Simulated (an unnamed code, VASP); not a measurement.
**AlP in VASP and in the unnamed code**

```
CELL_PARAMETERS angstrom
0.00000 2.72550 2.72550
2.72550 0.00000 2.72550
2.72550 2.72550 0.00000
ATOMIC_POSITIONS crystal
Al 0.00000 0.00000 0.00000
P 0.75000 0.75000 0.75000
```

Alike in both runs: task electric field gradients; functional PBE; k mesh 12 × 12 × 12; occupations fermi-dirac, width 0.03 eV; no spin polarisation.

|  | VASP | unnamed code |
| --- | --- | --- |
| version | VASP 6.6.1 | unnamed code |
| potentials or method | VASP PAW PBE potentials, release 64 (Al, P), cutoff 400 eV | all-electron PAW with datasets made for the crystal, scalar-relativistic |

The unnamed code gave:

- gap on the k mesh at the Fermi level (eV): 1.57
- pressure (GPa): 2.7

Problem. Estimate VASP's values.

Solution. gap on the k mesh at the Fermi level (eV): 1.57; pressure (GPa): 2.6.

The unnamed code ran all-electron here, and VASP with PAW potentials.
